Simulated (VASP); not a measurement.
Input of a VASP 6.6.1 run:

INCAR

```
PREC = Accurate ; ENCUT = 500
EDIFF = 1E-6 ; ISMEAR = 0
SIGMA = 0.05 ; LREAL = F
LASPH = T ; NELM = 120
ALGO = Normal ; ISIF = 2
LWAVE = F ; LCHARG = F
GGA = PS ; NBANDS = 17
GGA_COMPAT = F
```

KPOINTS

```
Automatic mesh
0
Gamma
  8 8 8
```

File POSCAR:

```
SnTe
1.0
    0.0000000000      3.1440892064      3.1440892064
    3.1440892064      0.0000000000      3.1440892064
    3.1440892064      3.1440892064      0.0000000000
Sn Te
1 1
Direct
    0.5000000000      0.5000000000      0.5000000000
    0.0127222853      0.0127222853     -0.0127222853
```

Potentials or basis: VASP PAW PBE potentials, release 64 (Sn_d, Te).

Command:

```console
$ cat potpaw_PBE.64/Sn_d/POTCAR potpaw_PBE.64/Te/POTCAR > POTCAR
$ mpirun -np 1 vasp_std > vasp.out
```

(1) Predict the pressure.

(2) Predict the band gap on the k mesh.

(3) Predict the largest force.

## Answers

(1) 0.1 GPa.

(2) 0.26 eV.

(3) 0.013 eV/Å.

Caveat: semilocal functionals underestimate gaps, and a narrow one can read as zero; the PAW data sets were made with another functional, which shifts forces and pressure a little; spin-orbit coupling is left out, which moves the levels of the heavy elements.

Time and hardware: the PBEsol single point behind this (2 atoms in its input) took 38 s on one MPI rank of Intel Xeon 8259CL. The host was shared with other jobs.
